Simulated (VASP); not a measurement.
# BeS (R3m) in VASP: notebook, part 2 of 2

VASP 6.6.1.

**4. Single point, r2SCAN (epitaxial 111 strain -3.0%)**

Input file POSCAR:

```
BeS
1.0
    0.0672913060      2.4285683494      2.4285683494
    2.4285683494      0.0672913060      2.4285683494
    2.4285683494      2.4285683494      0.0672913060
Be S
1 1
Direct
    0.0015115326      0.0015115326      0.0015115326
    0.2484884674      0.2484884674      0.2484884674
```

Input file INCAR.step1:

```
SYSTEM = BeS
ALGO = Normal ; EDIFF = 1E-4
ENCUT = 520 ; GGA = PE
ISMEAR = 0 ; LASPH = .True.
LCHARG = .False. ; LREAL = .False.
LWAVE = .True. ; NBANDS = 11
NELM = 100 ; PREC = Accurate
SIGMA = 0.01
```

Input file INCAR.step2:

```
SYSTEM = BeS
ALGO = Normal ; EDIFF = 1E-7
ENCUT = 520 ; ISIF = 2
ISMEAR = 0 ; ISTART = 1
LASPH = .True. ; LCHARG = .True.
LELF = .True. ; LMIXTAU = .True.
LREAL = .False. ; LVHAR = .True.
LWAVE = .False. ; METAGGA = R2SCAN
NBANDS = 11 ; NELM = 100
PREC = Accurate ; SIGMA = 0.01
```

Input file KPOINTS:

```
k-points
0
Gamma
  10 10 10
  0 0 0
```

Potentials or basis: VASP PAW PBE potentials, release 64 (Be, S).

The run is started by

```bash
cat potpaw_PBE.64/Be/POTCAR potpaw_PBE.64/S/POTCAR > POTCAR
cp INCAR.step1 INCAR
mpirun -np 1 vasp_std > vasp.out
cp INCAR.step2 INCAR
mpirun -np 1 vasp_std > vasp.out
```

OUTCAR:

```text
SYSTEM = BeS
   EDIFF = 1E-7
   ENCUT = 520
   ISIF = 2
   ISMEAR = 0
   ISTART = 1
   LASPH = .True.
   LREAL = .False.
   METAGGA = R2SCAN
   NELM = 100
   PREC = Accurate

 ion  position               nearest neighbor table
   1  0.002  0.002  0.002-   2 2.06   2 2.06   2 2.06   2 2.11
   2  0.248  0.248  0.248-   1 2.06   1 2.06   1 2.06   1 2.11

  LATTYP: Found a trigonal (rhomboedric) cell.
 ALAT       =     3.4351734418
 COS(alpha) =     0.5275057249

  Lattice vectors:

 A1 = (   0.0672913060,   2.4285683494,   2.4285683494)
 A2 = (   2.4285683494,   0.0672913060,   2.4285683494)
 A3 = (   2.4285683494,   2.4285683494,   0.0672913060)

Analysis of symmetry for initial positions (statically):
=====================================================================
 Subroutine PRICEL returns:
 Original cell was already a primitive cell.

 Routine SETGRP: Setting up the symmetry group for a
 trigonal (rhombohedral) supercell.

 Subroutine GETGRP returns: Found  6 space group operations
 (whereof  6 operations were pure point group operations)
 out of a pool of 12 trial point group operations.

The static configuration has the point symmetry C_3v.

Analysis of symmetry for dynamics (positions and initial velocities):
=====================================================================
 Subroutine PRICEL returns:
 Original cell was already a primitive cell.

 Routine SETGRP: Setting up the symmetry group for a
 trigonal (rhombohedral) supercell.

 Subroutine GETGRP returns: Found  6 space group operations
 (whereof  6 operations were pure point group operations)
 out of a pool of 12 trial point group operations.

The dynamic configuration has the point symmetry C_3v.

 Subroutine INISYM returns: Found  6 space group operations
 (whereof  6 operations are pure point group operations),
 and found     1 'primitive' translations

----------------------------------------------------------------------------------------

                                     Primitive cell

  volume of cell :      27.4568

  direct lattice vectors                    reciprocal lattice vectors
     0.067291306  2.428568349  2.428568349    -0.214643343  0.208856306  0.208856306
     2.428568349  0.067291306  2.428568349     0.208856306 -0.214643343  0.208856306
     2.428568349  2.428568349  0.067291306     0.208856306  0.208856306 -0.214643343

  length of vectors
     3.435173442  3.435173442  3.435173442     0.365121457  0.365121457  0.365121457

  position of ions in fractional coordinates (direct lattice)
     0.001511533  0.001511533  0.001511533
     0.248488467  0.248488467  0.248488467

  ion indices of the primitive-cell ions
   primitive index   ion index
                 1           1
                 2           2

----------------------------------------------------------------------------------------

 KPOINTS: k-points

Automatic generation of k-mesh.
 Grid dimensions read from file:
 generate k-points for:   10   10   10

 Generating k-lattice:

  Cartesian coordinates                     Fractional coordinates (reciprocal lattice)
    -0.021464334  0.020885631  0.020885631     0.100000000  0.000000000  0.000000000
     0.020885631 -0.021464334  0.020885631     0.000000000  0.100000000  0.000000000
     0.020885631  0.020885631 -0.021464334     0.000000000  0.000000000  0.100000000

  Length of vectors
     0.036512146  0.036512146  0.036512146

  Shift w.r.t. Gamma in fractional coordinates (k-lattice)
     0.000000000  0.000000000  0.000000000

 Subroutine IBZKPT returns following result:
 ===========================================

 Found    116 irreducible k-points:

 Following reciprocal coordinates:
            Coordinates               Weight
  0.000000  0.000000  0.000000      1.000000
  0.100000  0.000000  0.000000      6.000000
  0.200000  0.000000  0.000000      6.000000
  0.300000 -0.000000 -0.000000      6.000000
  0.400000 -0.000000 -0.000000      6.000000
  0.500000 -0.000000 -0.000000      3.000000
[... 16 lines left out ...]
  0.300000  0.300000 -0.000000      6.000000
  0.400000  0.300000  0.000000     12.000000
 [... further k-points ...]
   k-points           NKPTS =    116   k-points in BZ     NKDIM =    116   number of bands    NBANDS=     11
   number of dos      NEDOS =    301   number of ions     NIONS =      2
   total plane-waves  NPLWV =  21952
   dimension x,y,z NGX =    28 NGY =   28 NGZ =   28
   dimension x,y,z NGXF=    56 NGYF=   56 NGZF=   56
   ions per type =               1   1
   NGX,Y,Z   is equivalent  to a cutoff of  13.55, 13.55, 13.55 a.u.
   NGXF,Y,Z  is equivalent  to a cutoff of  27.10, 27.10, 27.10 a.u.
 SYSTEM =  BeS
   PREC   = accura    normal or accurate (medium, high low for compatibility)
   ISTART =      1    job   : 0-new  1-cont  2-samecut
   ICHARG =      0    charge: 1-file 2-atom 10-const
   ISPIN  =      1    spin polarized calculation?
   LNONCOLLINEAR =      F non collinear calculations
   LSORBIT =      F    spin-orbit coupling
   LASPH  =      T    aspherical Exc in radial PAW
   ENCUT  =  520.0 eV  38.22 Ry    6.18 a.u.   6.39  6.39  6.39*2*pi/ulx,y,z
   NELM   =    100;   NELMIN=  2; NELMDL=  0     # of ELM steps
   EDIFF  = 0.1E-06   stopping-criterion for ELM
   LREAL  =      F    real-space projection
   EDIFFG = 0.1E-05   stopping-criterion for IOM
   NSW    =      0    number of steps for IOM
   IBRION =     -1    ionic relax: 0-MD 1-quasi-New 2-CG
   NFREE  =      0    steps in history (QN), initial steepest desc. (CG)
   ISIF   =      2    stress and relaxation
   ISYM   =      2    0-nonsym 1-usesym 2-fastsym
   POTIM  = 0.5000    time-step for ionic-motion
   TEBEG  =    0.0;   TEEND  =   0.0 temperature during run
   PSTRESS=    0.0 pullay stress
   NELECT =       8.0000    total number of electrons
   NUPDOWN=      -1.0000    fix difference up-down
   EMIN   =  10.00;   EMAX   =-10.00  energy-range for DOS
   EFERMI =   0.00;   METHOD = LEGACY
   ISMEAR =     0;   SIGMA  =   0.01  broadening in eV -4-tet -1-fermi 0-gaus
   EFERMI_NEDOS =   21; number of points for ismear=-14 and -15
   IALGO  =     38    algorithm
   IMIX   =      4    mixing-type and parameters
     AMIX     =   0.40;   BMIX     =  1.00
     AMIX_MAG =   1.60;   BMIX_MAG =  1.00
  volume/ion in A,a.u.               =      13.73        92.64
  Fermi-wavevector in a.u.,A,eV,Ry     =   1.085313  2.050944 16.026356  1.177904
  Thomas-Fermi vector in A             =   2.221423
   LORBIT       =      0    0 simple, 1 ext, 2 COOP (PROOUT), +10 PAW based schemes
   METAGGA = R2SCAN    functional components
   LHFCALC =     F    Hartree Fock is set to
   AEXX    =    0.0000 exact exchange contribution
   IVDW    =     0    specifies the selected vdW correction
   LEPSILON=     F    determine dielectric tensor
   LRPA    =     F    only Hartree local field effects (RPA)
 non-spin polarized calculation
 Gauss-broadening in eV      SIGMA  =   0.01
  energy-cutoff  :      520.00
  volume of cell :       27.46
 maximum number of plane-waves:       750
 NGX is ok and might be reduce to    28
   NGX = 13   NGY = 13   NGZ = 13

 number of electron       8.0000001 magnetization

 Free energy of the ion-electron system (eV)
  ---------------------------------------------------
  ext. energy  EPLUGINS =         0.00000000
  ---------------------------------------------------
  free energy    TOTEN  =       -14.74265719 eV

  energy without entropy =      -14.74265719  energy(sigma->0) =      -14.74265719

 E-fermi :   4.5698     XC(G=0): -10.3500

 val. band max:        4.5070551297   @ k =   0.0000   0.0000   0.0000
 cond. band min:       7.8308968831   @ k =   0.5000   0.5000  -0.0000
 fundamental gap:      3.3238417534
 Fermi energy:         4.5698239960

 k-point     1 :       0.0000    0.0000    0.0000
  band No.  band energies     occupation
      1     -10.1966      2.00000
      2       4.1203      2.00000
      3       4.5071      2.00000
      4       4.5071      2.00000
      5      10.0627      0.00000
      6      10.8077      0.00000
      7      10.8077      0.00000
      8      11.5823      0.00000
      9      17.8842      0.00000
     10      17.8842      0.00000
     11      20.6207      0.00000
[... 309 lines left out ...]
 k-point    24 :       0.4000    0.3000    0.0000
  band No.  band energies     occupation
      1      -8.4196      2.00000
      2      -0.0386      2.00000
      3       1.8318      2.00000
      4       1.8707      2.00000
      5       8.8245      0.00000
      6      10.8369      0.00000
      7      15.4008      0.00000
      8      15.7631      0.00000
      9      19.6227      0.00000
     10      20.6680      0.00000
     11      22.6845      0.00000

 [... further k-points ...]
[... 5 lines left out ...]
  --------------------------------------------------------------------------------------
  -------------------------------------------------------------------------------------
  Total        0.9706938      0.9706938      0.9706938     -0.4585991     -0.4585991     -0.4585991
  in kB       56.6425959     56.6425959     56.6425959    -26.7604930    -26.7604930    -26.7604930
  external PRESSURE =      56.6425959 kB  Pullay stress =       0.0000000 kB

 VOLUME and BASIS-vectors are now :
 -----------------------------------------------------------------------------
  energy-cutoff  :      520.00
  volume of cell :       27.46
      direct lattice vectors                 reciprocal lattice vectors
     0.067291306  2.428568349  2.428568349    -0.214643343  0.208856306  0.208856306
     2.428568349  0.067291306  2.428568349     0.208856306 -0.214643343  0.208856306
     2.428568349  2.428568349  0.067291306     0.208856306  0.208856306 -0.214643343

 POSITION                                       TOTAL-FORCE (eV/Angst)
 -----------------------------------------------------------------------------------
      0.00744      0.00744      0.00744         0.002192      0.002192      0.002192
      1.22366      1.22366      1.22366        -0.002192     -0.002192     -0.002192
 -----------------------------------------------------------------------------------
    total drift:                                0.000049      0.000049      0.000049

  FREE ENERGIE OF THE ION-ELECTRON SYSTEM (eV)
  ---------------------------------------------------
  free  energy   TOTEN  =       -14.7426571943 eV

  energy  without entropy=      -14.7426571943  energy(sigma->0) =      -14.74265719
```

It took 2 min on 1 thread of Intel Xeon 6975P-C, shared host; peak memory 0.18 GiB.

What came out:

```yaml
Free_energy: -14.7427 eV
Pressure: 5.7 GPa
Largest_force: 0.004 eV/Å
Band_gap_on_the_k_mesh: 3.32 eV, indirect (least direct gap 5.56 eV)
```

Forces on the atoms (eV/Å):
```
Be   0.002  0.002  0.002
S   -0.002 -0.002 -0.002
```

Levels at points of the mesh, in eV from the valence-band top:
| k point | band 1 | band 2 | band 3 | band 4 | band 5 | band 6 | band 7 | band 8 |
| --- | --- | --- | --- | --- | --- | --- | --- | --- |
| (0.00, 0.00, 0.00) | -14.70 | -0.39 | 0.00 | 0.00 | 5.56 | 6.30 | 6.30 | 7.08 |
| (0.50, 0.00, 0.00) | -12.85 | -6.34 | -1.40 | -1.24 | 5.96 | 6.79 | 7.07 | 12.02 |
| (0.50, 0.50, 0.00) | -12.30 | -5.53 | -3.17 | -2.79 | 3.32 | 5.24 | 13.89 | 14.05 |
| (0.50, 0.50, 0.50) | -13.10 | -6.39 | -0.99 | -0.99 | 6.49 | 7.22 | 7.22 | 12.30 |

Caveat: the cell differs from its parent crystal (epitaxial 111 strain -3.0%); the PAW data sets were made with another functional, which shifts forces and pressure a little.

**5. Overview**

| level | cell | smearing | gap on the mesh (eV) | pressure (GPa) |
| --- | --- | --- | --- | --- |
| PBE | a = 3.458 Å, angles 62.4°, 2 atoms | fermi-dirac 0.02 eV | 3.05 | -4.8 |
| r2SCAN | a = 3.433 Å, angles 57.5°, 2 atoms | gaussian 0.01 eV | 3.20 | 7.7 |
| r2SCAN | a = 3.435 Å, angles 58.2°, 2 atoms | gaussian 0.01 eV | 3.32 | 5.7 |

Alike in all rows: task single point; potentials or basis VASP PAW PBE potentials, release 64 (Be, S); no spin polarisation; k mesh 10 × 10 × 10; cutoff (eV) 520.

Caveats: the PAW data sets were made with another functional, which shifts forces and pressure a little (some runs).

Absolute energies hang on the potentials; compare differences alone.
